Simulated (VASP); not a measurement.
# Sc2Si3 (R-3m) in VASP: notebook

Sc2Si3 is run at these levels: PBE; tasks: single point.

Everything below comes from runs of VASP 6.6.1. Logs are shortened: lines on timing, memory, paths and dates and some standing lists are left out, and cuts for length are marked.

**1. The cell of the first run**

It takes space group R-3m (No. 166, trigonal). The conventional cell has a = 3.478 Å, b = 3.478 Å, c = 24.186 Å, α = 90.00°, β = 90.00°, γ = 120.00°. Sc (site symmetry 3m) has 6 Si at 2.44 to 2.58 Å within 3.2 Å. Within 3.7 Å of Si (site symmetry -3m) lie 6 Sc at 2.58 Å and 12 Si at 3.48 to 3.61 Å. Si (site symmetry 3m) has 3 Sc at 2.44 Å and 3 Si at 2.89 Å within 3.2 Å.

**2. Single point, PBE**

The input, INCAR:

```
  ALGO = Normal
  EDIFF = 1E-7
  ENCUT = 520
  GGA = PE
  ISIF = 2
  ISMEAR = 0
  LASPH = T
  LCHARG = F
  LREAL = F
  LWAVE = F
  NBANDS = 25
  NELM = 80
  PREC = Accurate
  SIGMA = 0.1
```

The input, KPOINTS:

```
k-points
0
Gamma
  6 6 6
```

The input, POSCAR:

```
Sc2Si3
1.0
    1.7391603328      1.0041046863      8.0618903415
   -1.7391603328      1.0041046863      8.0618903415
    0.0000000000     -2.0082093726      8.0618903415
Sc Si
2 3
Direct
    0.4000000000      0.4000000000      0.4000000000
    0.6000000000      0.6000000000      0.6000000000
    0.0000000000      0.0000000000      0.0000000000
    0.2095000000      0.2095000000      0.2095000000
    0.7905000000      0.7905000000      0.7905000000
```

Potentials or basis: VASP PAW PBE potentials, release 64 (Sc_sv, Si).

Started as:

```sh
$ cat potpaw_PBE.64/Sc_sv/POTCAR potpaw_PBE.64/Si/POTCAR > POTCAR
$ mpirun -np 1 vasp_std > vasp.out
```

OUTCAR:

```text
EDIFF = 1E-7
   ENCUT = 520
   GGA = PE
   ISIF = 2
   ISMEAR = 0
   LASPH = T
   LREAL = F
   NELM = 80
   PREC = Accurate

 ion  position               nearest neighbor table
   1  0.400  0.400  0.400-   5 2.44   5 2.44   5 2.44   3 2.58   3 2.58   3 2.58
   2  0.600  0.600  0.600-   4 2.44   4 2.44   4 2.44   3 2.58   3 2.58   3 2.58
   3  0.000  0.000  0.000-   2 2.58   1 2.58   2 2.58   2 2.58   1 2.58   1 2.58
   4  0.209  0.209  0.209-   2 2.44   2 2.44   2 2.44   5 2.89   5 2.89   5 2.89
   5  0.791  0.791  0.791-   1 2.44   1 2.44   1 2.44   4 2.89   4 2.89   4 2.89

  LATTYP: Found a trigonal (rhomboedric) cell.
 ALAT       =     8.3082477552
 COS(alpha) =     0.9123624232

  Lattice vectors:

 A1 = (   1.7391603328,   1.0041046863,   8.0618903415)
 A2 = (  -1.7391603328,   1.0041046863,   8.0618903415)
 A3 = (   0.0000000000,  -2.0082093726,   8.0618903415)

Analysis of symmetry for initial positions (statically):
=====================================================================
 Subroutine PRICEL returns:
 Original cell was already a primitive cell.

 Routine SETGRP: Setting up the symmetry group for a
 trigonal (rhombohedral) supercell.

 Subroutine GETGRP returns: Found 12 space group operations
 (whereof 12 operations were pure point group operations)
 out of a pool of 12 trial point group operations.

The static configuration has the point symmetry D_3d.

Analysis of symmetry for dynamics (positions and initial velocities):
=====================================================================
 Subroutine PRICEL returns:
 Original cell was already a primitive cell.

 Routine SETGRP: Setting up the symmetry group for a
 trigonal (rhombohedral) supercell.

 Subroutine GETGRP returns: Found 12 space group operations
 (whereof 12 operations were pure point group operations)
 out of a pool of 12 trial point group operations.

The dynamic configuration has the point symmetry D_3d.

 Subroutine INISYM returns: Found 12 space group operations
 (whereof 12 operations are pure point group operations),
 and found     1 'primitive' translations

----------------------------------------------------------------------------------------

                                     Primitive cell

  volume of cell :      84.4708

  direct lattice vectors                    reciprocal lattice vectors
     1.739160333  1.004104686  8.061890341     0.287495058  0.165985349  0.041346796
    -1.739160333  1.004104686  8.061890341    -0.287495058  0.165985349  0.041346796
     0.000000000 -2.008209373  8.061890341     0.000000000 -0.331970698  0.041346796

  length of vectors
     8.308247755  8.308247755  8.308247755     0.334535651  0.334535651  0.334535651

  position of ions in fractional coordinates (direct lattice)
     0.400000000  0.400000000  0.400000000
     0.600000000  0.600000000  0.600000000
     0.000000000  0.000000000  0.000000000
     0.209500000  0.209500000  0.209500000
     0.790500000  0.790500000  0.790500000

  ion indices of the primitive-cell ions
   primitive index   ion index
                 1           1
                 2           2
                 3           3
                 4           4
                 5           5

----------------------------------------------------------------------------------------

 KPOINTS: k-points

Automatic generation of k-mesh.
 Grid dimensions read from file:
 generate k-points for:    6    6    6

 Generating k-lattice:

  Cartesian coordinates                     Fractional coordinates (reciprocal lattice)
     0.047915843  0.027664225  0.006891133     0.166666667  0.000000000  0.000000000
    -0.047915843  0.027664225  0.006891133     0.000000000  0.166666667  0.000000000
     0.000000000 -0.055328450  0.006891133     0.000000000  0.000000000  0.166666667

  Length of vectors
     0.055755942  0.055755942  0.055755942

  Shift w.r.t. Gamma in fractional coordinates (k-lattice)
     0.000000000  0.000000000  0.000000000

 Subroutine IBZKPT returns following result:
 ===========================================

 Found     32 irreducible k-points:

 Following reciprocal coordinates:
            Coordinates               Weight
  0.000000  0.000000  0.000000      1.000000
  0.166667  0.000000  0.000000      6.000000
  0.333333  0.000000 -0.000000      6.000000
  0.500000  0.000000  0.000000      3.000000
  0.166667  0.166667  0.000000      6.000000
  0.333333  0.166667 -0.000000     12.000000
[... 16 lines left out ...]
  0.500000  0.500000  0.166667      6.000000
 -0.333333  0.500000  0.166667     12.000000
 [... further k-points ...]
   k-points           NKPTS =     32   k-points in BZ     NKDIM =     32   number of bands    NBANDS=     25
   number of dos      NEDOS =    301   number of ions     NIONS =      5
   total plane-waves  NPLWV = 262144
   dimension x,y,z NGX =    64 NGY =   64 NGZ =   64
   dimension x,y,z NGXF=   128 NGYF=  128 NGZF=  128
   ions per type =               2   3
   NGX,Y,Z   is equivalent  to a cutoff of  12.81, 12.81, 12.81 a.u.
   NGXF,Y,Z  is equivalent  to a cutoff of  25.61, 25.61, 25.61 a.u.
 SYSTEM =  unknown system
   PREC   = accura    normal or accurate (medium, high low for compatibility)
   ISTART =      0    job   : 0-new  1-cont  2-samecut
   ICHARG =      2    charge: 1-file 2-atom 10-const
   ISPIN  =      1    spin polarized calculation?
   LNONCOLLINEAR =      F non collinear calculations
   LSORBIT =      F    spin-orbit coupling
   LASPH  =      T    aspherical Exc in radial PAW
   ENCUT  =  520.0 eV  38.22 Ry    6.18 a.u.  15.45 15.45 15.45*2*pi/ulx,y,z
   NELM   =     80;   NELMIN=  2; NELMDL= -5     # of ELM steps
   EDIFF  = 0.1E-06   stopping-criterion for ELM
   LREAL  =      F    real-space projection
   EDIFFG = 0.1E-05   stopping-criterion for IOM
   NSW    =      0    number of steps for IOM
   IBRION =     -1    ionic relax: 0-MD 1-quasi-New 2-CG
   NFREE  =      0    steps in history (QN), initial steepest desc. (CG)
   ISIF   =      2    stress and relaxation
   ISYM   =      2    0-nonsym 1-usesym 2-fastsym
   POTIM  = 0.5000    time-step for ionic-motion
   TEBEG  =    0.0;   TEEND  =   0.0 temperature during run
   PSTRESS=    0.0 pullay stress
   NELECT =      34.0000    total number of electrons
   NUPDOWN=      -1.0000    fix difference up-down
   EMIN   =  10.00;   EMAX   =-10.00  energy-range for DOS
   EFERMI =   0.00;   METHOD = LEGACY
   ISMEAR =     0;   SIGMA  =   0.10  broadening in eV -4-tet -1-fermi 0-gaus
   EFERMI_NEDOS =   21; number of points for ismear=-14 and -15
   IALGO  =     38    algorithm
   IMIX   =      4    mixing-type and parameters
     AMIX     =   0.40;   BMIX     =  1.00
     AMIX_MAG =   1.60;   BMIX_MAG =  1.00
  volume/ion in A,a.u.               =      16.89       114.01
  Fermi-wavevector in a.u.,A,eV,Ry     =   1.208738  2.284184 19.878763  1.461048
  Thomas-Fermi vector in A             =   2.344337
   LORBIT       =      0    0 simple, 1 ext, 2 COOP (PROOUT), +10 PAW based schemes
   GGA     = PE    functional components
   LHFCALC =     F    Hartree Fock is set to
   AEXX    =    0.0000 exact exchange contribution
   IVDW    =     0    specifies the selected vdW correction
   LEPSILON=     F    determine dielectric tensor
   LRPA    =     F    only Hartree local field effects (RPA)
 non-spin polarized calculation
 Gauss-broadening in eV      SIGMA  =   0.10
  energy-cutoff  :      520.00
  volume of cell :       84.47
 maximum number of plane-waves:      2316
 NGX is ok and might be reduce to    64

 number of electron      33.9999998 magnetization

 Free energy of the ion-electron system (eV)
  ---------------------------------------------------
  ext. energy  EPLUGINS =         0.00000000
  ---------------------------------------------------
  free energy    TOTEN  =       -26.55227923 eV

  energy without entropy =      -26.52889537  energy(sigma->0) =      -26.54058730

 E-fermi :   6.9084     XC(G=0): -10.8473

 val. band max:        6.8914758321   @ k =   0.0000   0.0000   0.0000
 cond. band min:       6.9198976822   @ k =   0.5000   0.5000   0.5000
 fundamental gap:      0.0284218501
 Fermi energy:         6.9083891745

 k-point     1 :       0.0000    0.0000    0.0000
  band No.  band energies     occupation
      1     -41.4040      2.00000
      2     -41.3982      2.00000
      3     -20.3030      2.00000
      4     -20.2217      2.00000
      5     -20.0636      2.00000
      6     -20.0636      2.00000
[... 17 lines left out ...]
     24      10.9852      0.00000
     25      10.9854      0.00000

 k-point     2 :       0.1667    0.0000    0.0000
  band No.  band energies     occupation
      1     -41.3978      2.00000
      2     -41.3928      2.00000
      3     -20.2865      2.00000
      4     -20.2174      2.00000
      5     -20.1227      2.00000
      6     -20.1179      2.00000
[... 17 lines left out ...]
     24      10.4690      0.00000
     25      11.0187      0.00000

 k-point     3 :       0.3333    0.0000   -0.0000
  band No.  band energies     occupation
      1     -41.3852      2.00000
      2     -41.3820      2.00000
      3     -20.2589      2.00000
      4     -20.2498      2.00000
      5     -20.2308      2.00000
      6     -20.1965      2.00000
[... 17 lines left out ...]
     24      10.6499      0.00000
     25      11.2835      0.00000

 k-point     4 :       0.5000    0.0000    0.0000
  band No.  band energies     occupation
      1     -41.3786      2.00000
      2     -41.3769      2.00000
      3     -20.3103      2.00000
      4     -20.2935      2.00000
      5     -20.2260      2.00000
      6     -20.1995      2.00000
[... 17 lines left out ...]
     24      10.8282      0.00000
     25      11.1718      0.00000

 k-point     5 :       0.1667    0.1667    0.0000
  band No.  band energies     occupation
      1     -41.3978      2.00000
      2     -41.3928      2.00000
      3     -20.2862      2.00000
      4     -20.2177      2.00000
      5     -20.1226      2.00000
      6     -20.1180      2.00000
[... 17 lines left out ...]
     24      10.4225      0.00000
     25      11.1120      0.00000

 k-point     6 :       0.3333    0.1667   -0.0000
  band No.  band energies     occupation
      1     -41.3884      2.00000
      2     -41.3847      2.00000
      3     -20.2609      2.00000
      4     -20.2222      2.00000
      5     -20.1991      2.00000
      6     -20.1843      2.00000
[... 17 lines left out ...]
     24      10.5738      0.00000
     25      11.3141      0.00000
[... 393 lines left out ...]
 k-point    21 :      -0.3333    0.3333    0.1667
  band No.  band energies     occupation
      1     -41.3786      2.00000
      2     -41.3769      2.00000
      3     -20.2785      2.00000
      4     -20.2668      2.00000
      5     -20.2237      2.00000
      6     -20.2007      2.00000
[... 17 lines left out ...]
     24      10.9263      0.00000
     25      11.1853      0.00000

 k-point    22 :      -0.1667    0.3333    0.1667
  band No.  band energies     occupation
      1     -41.3787      2.00000
      2     -41.3769      2.00000
      3     -20.2784      2.00000
      4     -20.2666      2.00000
      5     -20.2250      2.00000
      6     -20.1997      2.00000
[... 17 lines left out ...]
     24      10.9131      0.00000
     25      11.1015      0.00000

 k-point    23 :       0.5000    0.5000    0.1667
  band No.  band energies     occupation
      1     -41.3852      2.00000
      2     -41.3821      2.00000
      3     -20.2585      2.00000
      4     -20.2490      2.00000
      5     -20.2303      2.00000
      6     -20.1983      2.00000
[... 17 lines left out ...]
     24      10.8001      0.00000
     25      11.0202      0.00000

 k-point    24 :      -0.3333    0.5000    0.1667
  band No.  band energies     occupation
      1     -41.3786      2.00000
      2     -41.3769      2.00000
      3     -20.2783      2.00000
      4     -20.2669      2.00000
      5     -20.2232      2.00000
      6     -20.2013      2.00000
[... 17 lines left out ...]
     24      10.9433      0.00000
     25      11.1710      0.00000

 [... further k-points ...]

------------------------ aborting loop because EDIFF is reached ----------------------------------------

  FORCE on cell =-STRESS in cart. coord.  units (eV):
  Direction    XX          YY          ZZ          XY          YZ          ZX
  --------------------------------------------------------------------------------------
  -------------------------------------------------------------------------------------
  Total       13.1454630     13.1454630      5.6817957      0.0000000     -0.0000000      0.0000000
  in kB      249.3329741    249.3329741    107.7679065      0.0000000     -0.0000000      0.0000000
  external PRESSURE =     202.1446182 kB  Pullay stress =       0.0000000 kB

 VOLUME and BASIS-vectors are now :
 -----------------------------------------------------------------------------
  energy-cutoff  :      520.00
  volume of cell :       84.47
      direct lattice vectors                 reciprocal lattice vectors
     1.739160333  1.004104686  8.061890341     0.287495058  0.165985349  0.041346796
    -1.739160333  1.004104686  8.061890341    -0.287495058  0.165985349  0.041346796
     0.000000000 -2.008209373  8.061890341     0.000000000 -0.331970698  0.041346796

 POSITION                                       TOTAL-FORCE (eV/Angst)
 -----------------------------------------------------------------------------------
      0.00000      0.00000      9.67427        -0.000000     -0.000000     -1.775152
      0.00000      0.00000     14.51140        -0.000000      0.000000      1.775152
      0.00000      0.00000      0.00000         0.000000      0.000000      0.000000
      0.00000      0.00000      5.06690        -0.000000      0.000000     -4.924394
      0.00000      0.00000     19.11877        -0.000000     -0.000000      4.924394
 -----------------------------------------------------------------------------------
    total drift:                               -0.000000     -0.000000     -0.000000

  FREE ENERGIE OF THE ION-ELECTRON SYSTEM (eV)
  ---------------------------------------------------
  free  energy   TOTEN  =       -26.5522792291 eV

  energy  without entropy=      -26.5288953666  energy(sigma->0) =      -26.54058730
```

Wall time 4.1 min (1 thread of AMD EPYC 9R45 (Zen 5), shared host); peak memory 0.52 GiB.

What came out:

- Free energy: -26.5523 eV
- Pressure: 20.2 GPa
- Largest force: 4.924 eV/Å
- Band gap on the k mesh: zero (bands 17 and 18 overlap by 0.67 eV)

Forces in eV/Å, atoms in the order of the input:
```
Sc   0.000  0.000 -1.775
Sc   0.000  0.000  1.775
Si   0.000  0.000  0.000
Si   0.000  0.000 -4.924
Si   0.000  0.000  4.924
```

Stress tensor (GPa, compression positive):
```
24.93  0.00  0.00
 0.00 24.93  0.00
 0.00  0.00 10.78
```

Caveat: the stress differs along the axes, from 11 to 25 GPa; forces of over 1 eV/Å act on the atoms, so gaps and moduli don't describe the material at rest.

(Part 1 of 2 ends here.)

The gap in the log of VASP goes by the Fermi energy; the results here count the filled bands.